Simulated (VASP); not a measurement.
A run of VASP 6.6.1 is set up as follows.

File INCAR:

```
ALGO = Normal
EDIFF = 1E-6
ENCUT = 520
GGA = PE
ISIF = 2
ISMEAR = -1
LASPH = True
LCHARG = False
LREAL = False
LWAVE = False
NBANDS = 15
NELM = 60
PREC = Accurate
SIGMA = 0.15
```

Contents of KPOINTS:

```
k-points
0
Gamma
  18 18 14
```

File POSCAR:

```
TaN
1.0
    2.9711793728      0.0000000000      0.0000000000
   -1.4855896864      2.5731168161      0.0000000000
    0.0000000000      0.0000000000      2.9142484981
Ta N
1 1
Direct
    0.3333333333      0.6666666667      0.5000000000
    0.0000000000      0.0000000000      0.0000000000
```

Potentials or basis: VASP PAW PBE potentials, release 64 (Ta_pv, N).

The run is started by

```sh
$ cat potpaw_PBE.64/Ta_pv/POTCAR potpaw_PBE.64/N/POTCAR > POTCAR
$ mpirun -np 1 vasp_std > vasp.out
```

(1) Predict the pressure.

(2) Predict the band gap on the k mesh.

Results:

(1) -5.8 GPa.

(2) zero (bands 8 and 9 overlap by 0.29 eV).

Caveat: the cell stands under tension; spin-orbit coupling is left out, which moves the levels of the heavy elements.

The PBE single point behind this (2 atoms in its input) took 3 min (wall time) on one MPI rank of AMD EPYC 7R43 (Zen 3). The host was shared, so the time is rough.
